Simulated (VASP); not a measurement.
# Mg3PN (Pm-3m) in VASP: a series of runs

Mg3PN is run at these levels: PBE, PBEsol, r2SCAN, LDA; tasks: single point, relaxation of cell and atoms.

All numbers are computed with VASP 6.6.1; they aren't measurements. Logs are shortened: lines on timing, memory, paths and dates and some standing lists are left out, and cuts for length are marked.

## Step 1: The cell of the first run

The structure is cubic, space group Pm-3m (No. 221). The conventional cell has a = 4.152 Å, b = 4.152 Å, c = 4.152 Å, α = 90.00°, β = 90.00°, γ = 90.00°. Within 3.9 Å of P (site symmetry m-3m) lie 12 Mg at 2.94 Å and 8 N at 3.60 Å. Within 2.7 Å of N (site symmetry m-3m) lie 6 Mg at 2.08 Å. Within 2.7 Å of Mg (site symmetry 4/mmm) lie 2 N at 2.08 Å.

## Step 2: Single point, PBE

INCAR

```
SYSTEM = Mg3PN
PREC = Accurate
ENCUT = 520
EDIFF = 1E-6
ISMEAR = -1
SIGMA = 0.02
LREAL = .False.
LASPH = .True.
NELM = 80
ALGO = Normal
ISIF = 2
LWAVE = .False.
LCHARG = .False.
GGA = PE
NBANDS = 16
```

KPOINTS

```
regular mesh
0
Gamma
  6 6 6
  0 0 0
```

POSCAR

```
Mg3PN
1.0
    4.1515493141      0.0000000000      0.0000000000
    0.0000000000      4.1515493141      0.0000000000
    0.0000000000      0.0000000000      4.1515493141
P N Mg
1 1 3
Direct
    0.0000000000      0.0000000000      0.0000000000
    0.5000000000      0.5000000000      0.5000000000
    0.5000000000      0.5000000000      0.0000000000
    0.5000000000      0.0000000000      0.5000000000
    0.0000000000      0.5000000000      0.5000000000
```

Potentials or basis: VASP PAW PBE potentials, release 64 (P, N, Mg).

Command:

```
$ cat potpaw_PBE.64/P/POTCAR potpaw_PBE.64/N/POTCAR potpaw_PBE.64/Mg/POTCAR > POTCAR
$ mpirun -np 1 vasp_std > vasp.out
```

OUTCAR:

```text
SYSTEM = Mg3PN
   PREC = Accurate
   ENCUT = 520
   EDIFF = 1E-6
   ISMEAR = -1
   LREAL = .False.
   LASPH = .True.
   NELM = 80
   ISIF = 2
   GGA = PE

 ion  position               nearest neighbor table
   1  0.000  0.000  0.000-   3 2.94   4 2.94   5 2.94   4 2.94   5 2.94   3 2.94   5 2.94   5 2.94
                             3 2.94   4 2.94   4 2.94   3 2.94
   2  0.500  0.500  0.500-   3 2.08   4 2.08   5 2.08   3 2.08   4 2.08   5 2.08
   3  0.500  0.500  0.000-   2 2.08   2 2.08   4 2.94   5 2.94   1 2.94   4 2.94   5 2.94   1 2.94
                             4 2.94   4 2.94   1 2.94   5 2.94   5 2.94   1 2.94
   4  0.500  0.000  0.500-   2 2.08   2 2.08   3 2.94   5 2.94   1 2.94   3 2.94   1 2.94   3 2.94
                             5 2.94   3 2.94   1 2.94   5 2.94   1 2.94   5 2.94
   5  0.000  0.500  0.500-   2 2.08   2 2.08   3 2.94   4 2.94   1 2.94   3 2.94   1 2.94   4 2.94
                             1 2.94   1 2.94   3 2.94   4 2.94   3 2.94   4 2.94

  LATTYP: Found a simple cubic cell.
 ALAT       =     4.1515493141

  Lattice vectors:

 A1 = (   4.1515493141,   0.0000000000,   0.0000000000)
 A2 = (   0.0000000000,   4.1515493141,   0.0000000000)
 A3 = (   0.0000000000,   0.0000000000,   4.1515493141)

Analysis of symmetry for initial positions (statically):
=====================================================================
 Subroutine PRICEL returns:
 Original cell was already a primitive cell.

 Routine SETGRP: Setting up the symmetry group for a
 simple cubic supercell.

 Subroutine GETGRP returns: Found 48 space group operations
 (whereof 48 operations were pure point group operations)
 out of a pool of 48 trial point group operations.

The static configuration has the point symmetry O_h .

Analysis of symmetry for dynamics (positions and initial velocities):
=====================================================================
 Subroutine PRICEL returns:
 Original cell was already a primitive cell.

 Routine SETGRP: Setting up the symmetry group for a
 simple cubic supercell.

 Subroutine GETGRP returns: Found 48 space group operations
 (whereof 48 operations were pure point group operations)
 out of a pool of 48 trial point group operations.

The dynamic configuration has the point symmetry O_h .

 Subroutine INISYM returns: Found 48 space group operations
 (whereof 48 operations are pure point group operations),
[... 97 lines left out ...]
   EDIFF  = 0.1E-05   stopping-criterion for ELM
   LREAL  =      F    real-space projection
   EDIFFG = 0.1E-04   stopping-criterion for IOM
   NSW    =      0    number of steps for IOM
   IBRION =     -1    ionic relax: 0-MD 1-quasi-New 2-CG
   NFREE  =      0    steps in history (QN), initial steepest desc. (CG)
   ISIF   =      2    stress and relaxation
   ISYM   =      2    0-nonsym 1-usesym 2-fastsym
   POTIM  = 0.5000    time-step for ionic-motion
   TEBEG  =    0.0;   TEEND  =   0.0 temperature during run
   PSTRESS=    0.0 pullay stress
   NELECT =      16.0000    total number of electrons
   NUPDOWN=      -1.0000    fix difference up-down
   EMIN   =  10.00;   EMAX   =-10.00  energy-range for DOS
   EFERMI =   0.00;   METHOD = LEGACY
   ISMEAR =    -1;   SIGMA  =   0.02  broadening in eV -4-tet -1-fermi 0-gaus
   EFERMI_NEDOS =   21; number of points for ismear=-14 and -15
   IALGO  =     38    algorithm
   IMIX   =      4    mixing-type and parameters
     AMIX     =   0.40;   BMIX     =  1.00
     AMIX_MAG =   1.60;   BMIX_MAG =  1.00
  volume/ion in A,a.u.               =      14.31        96.57
  Fermi-wavevector in a.u.,A,eV,Ry     =   0.993660  1.877746 13.433860  0.987361
  Thomas-Fermi vector in A             =   2.125558
   LORBIT       =      0    0 simple, 1 ext, 2 COOP (PROOUT), +10 PAW based schemes
   GGA     = PE    functional components
   LHFCALC =     F    Hartree Fock is set to
   AEXX    =    0.0000 exact exchange contribution
   IVDW    =     0    specifies the selected vdW correction
   LEPSILON=     F    determine dielectric tensor
   LRPA    =     F    only Hartree local field effects (RPA)
 non-spin polarized calculation
  energy-cutoff  :      520.00
  volume of cell :       71.55
 maximum number of plane-waves:      1956
 NGX is ok and might be reduce to    32

 number of electron      16.0000001 magnetization

 Free energy of the ion-electron system (eV)
  ---------------------------------------------------
  ext. energy  EPLUGINS =         0.00000000
  ---------------------------------------------------
  free energy    TOTEN  =       -21.91612687 eV

  energy without entropy =      -21.91612687  energy(sigma->0) =      -21.91612687

 E-fermi :   5.0741     XC(G=0): -10.0335

 val. band max:        4.6189529440   @ k =   0.0000   0.0000   0.0000
 cond. band min:       6.3755895609   @ k =   0.0000   0.0000   0.0000
 fundamental gap:      1.7566366170
 Fermi energy:         5.0740589500

 k-point     1 :       0.0000    0.0000    0.0000
  band No.  band energies     occupation
      1      -9.2732      2.00000
      2      -4.9552      2.00000
      3       1.1595      2.00000
      4       1.1595      2.00000
      5       1.1595      2.00000
      6       4.6190      2.00000
[... 357 lines left out ...]
      3       0.6765      2.00000
      4       0.6765      2.00000
      5       0.6765      2.00000
      6       1.3822      2.00000
[... 8 lines left out ...]
     15      13.1390      0.00000
     16      16.4054      0.00000

------------------------ aborting loop because EDIFF is reached ----------------------------------------

  FORCE on cell =-STRESS in cart. coord.  units (eV):
  Direction    XX          YY          ZZ          XY          YZ          ZX
  --------------------------------------------------------------------------------------
  -------------------------------------------------------------------------------------
  Total        0.8452761      0.8452761      0.8452761      0.0000000     -0.0000000      0.0000000
  in kB       18.9268594     18.9268594     18.9268594      0.0000000     -0.0000000      0.0000000
  external PRESSURE =      18.9268594 kB  Pullay stress =       0.0000000 kB

 VOLUME and BASIS-vectors are now :
 -----------------------------------------------------------------------------
  energy-cutoff  :      520.00
  volume of cell :       71.55
      direct lattice vectors                 reciprocal lattice vectors
     4.151549314  0.000000000  0.000000000     0.240873930  0.000000000  0.000000000
     0.000000000  4.151549314  0.000000000     0.000000000  0.240873930  0.000000000
     0.000000000  0.000000000  4.151549314     0.000000000  0.000000000  0.240873930

 POSITION                                       TOTAL-FORCE (eV/Angst)
 -----------------------------------------------------------------------------------
      0.00000      0.00000      0.00000         0.000000      0.000000      0.000000
      2.07577      2.07577      2.07577         0.000000      0.000000      0.000000
      2.07577      2.07577      0.00000         0.000000      0.000000      0.000000
      2.07577      0.00000      2.07577         0.000000      0.000000      0.000000
      0.00000      2.07577      2.07577         0.000000      0.000000      0.000000
 -----------------------------------------------------------------------------------
    total drift:                                0.000000      0.000000     -0.000000

  FREE ENERGIE OF THE ION-ELECTRON SYSTEM (eV)
  ---------------------------------------------------
  free  energy   TOTEN  =       -21.9161268699 eV

  energy  without entropy=      -21.9161268699  energy(sigma->0) =      -21.91612687
```

OSZICAR:

```text
N       E                     dE             d eps       ncg     rms          rms(c)
DAV:   1     0.393835627800E+02    0.39384E+02   -0.59611E+03   640   0.801E+02
DAV:   2    -0.214698472986E+02   -0.60853E+02   -0.54255E+02   888   0.146E+02
DAV:   3    -0.260002758288E+02   -0.45304E+01   -0.45092E+01   824   0.400E+01
DAV:   4    -0.260345613408E+02   -0.34286E-01   -0.34276E-01   816   0.412E+00
DAV:   5    -0.260348316683E+02   -0.27033E-03   -0.27032E-03   848   0.367E-01    0.105E+01
DAV:   6    -0.220801181325E+02    0.39547E+01   -0.13558E+01   768   0.241E+01    0.436E+00
DAV:   7    -0.219757390762E+02    0.10438E+00   -0.76987E-01   728   0.555E+00    0.275E+00
DAV:   8    -0.219273045202E+02    0.48435E-01   -0.27475E-01   768   0.335E+00    0.795E-01
DAV:   9    -0.219169945418E+02    0.10310E-01   -0.42396E-02   888   0.161E+00    0.340E-01
DAV:  10    -0.219168960986E+02    0.98443E-04   -0.13439E-02   856   0.886E-01    0.177E-01
DAV:  11    -0.219160836993E+02    0.81240E-03   -0.23556E-03   832   0.392E-01    0.684E-02
DAV:  12    -0.219161458414E+02   -0.62142E-04   -0.67240E-04   760   0.151E-01    0.365E-02
DAV:  13    -0.219161287137E+02    0.17128E-04   -0.12010E-04   792   0.697E-02    0.117E-02
DAV:  14    -0.219161266633E+02    0.20504E-05   -0.92655E-06   784   0.226E-02    0.398E-03
DAV:  15    -0.219161268699E+02   -0.20655E-06   -0.81624E-07   488   0.602E-03
   1 F= -.21916127E+02 E0= -.21916127E+02  d E =-.173008E-11
```

stdout:

```text
POSCAR found type information on POSCAR P N Mg
 POSCAR found :  3 types and       5 ions
 scaLAPACK will be used
 LDA part: xc-table for (Slater+PW92), standard interpolation
 POSCAR, INCAR and KPOINTS ok, starting setup
 FFT: planning ... GRIDC
 FFT: planning ... GRID_SOFT
 FFT: planning ... GRID
 WAVECAR not read
 entering main loop
```

Run time: 12 s. Hardware: 1 thread of Intel Xeon 8481C, shared host; peak memory 0.18 GiB.

Results:

```yaml
Free_energy: -21.9161 eV
Pressure: 1.9 GPa
Band_gap_on_the_k_mesh: 1.76 eV
```

A k mesh can miss the band edges.

## Step 3: Single point, PBEsol

INCAR

```
PREC     = Accurate       # precision mode
ENCUT    = 520            # plane-wave cutoff, eV
EDIFF    = 1E-6           # SCF threshold, eV
ISMEAR   = -1             # smearing method
SIGMA    = 0.02           # smearing width, eV
LREAL    = F              # projectors in reciprocal space
LASPH    = T              # aspherical terms in the spheres
NELM     = 100            # most SCF steps
ALGO     = Normal         # electronic algorithm
ISIF     = 2              # what is computed and relaxed
LWAVE    = F              # write WAVECAR
LCHARG   = T              # write CHGCAR
GGA      = PS             # functional
LELF     = T              # ELF
LVHAR    = T            
NBANDS   = 16             # bands
```

KPOINTS

```
regular mesh
0
Gamma
  6 6 6
```

POSCAR: that of step 2 with these lines changed.

```diff
@@ -2,5 +2,5 @@
 1.0
-    4.1515493141      0.0000000000      0.0000000000
-    0.0000000000      4.1515493141      0.0000000000
-    0.0000000000      0.0000000000      4.1515493141
+    4.1522919878      0.0000000000      0.0000000000
+    0.0000000000      4.1522919878      0.0000000000
+    0.0000000000      0.0000000000      4.1522919878
 P N Mg
```

Potentials or basis: VASP PAW PBE potentials, release 64 (P, N, Mg).

Command:

```
$ cat potpaw_PBE.64/P/POTCAR potpaw_PBE.64/N/POTCAR potpaw_PBE.64/Mg/POTCAR > POTCAR
$ mpirun -np 1 vasp_std > vasp.out
```

Run time: 9.8 s. Hardware: 1 thread of Intel Xeon 8481C, shared host; peak memory 0.18 GiB.

It converged, with:

```yaml
Free_energy: -23.4688 eV
Pressure: -0.1 GPa
Band_gap_on_the_k_mesh: 1.70 eV
```

Levels at points of the mesh, in eV from the valence-band top:
```tsv
k point	band 5	band 6	band 7	band 8	band 9	band 10	band 11	band 12
(0.00, 0.00, 0.00)	-3.50	0.00	0.00	0.00	1.70	1.70	1.96	6.82
(0.50, 0.00, 0.00)	-2.89	-2.89	-0.99	-0.99	2.73	4.05	5.87	5.94
(0.50, 0.50, 0.00)	-2.69	-0.90	-0.90	-0.45	1.77	2.58	4.11	4.11
(0.50, 0.50, 0.50)	-3.99	-3.26	-3.26	-3.26	4.34	4.34	4.34	8.07
```

Caveat: the PAW data sets were made with another functional, which shifts forces and pressure a little. A k mesh can miss the band edges.

(Continued in part 2 of 3.)
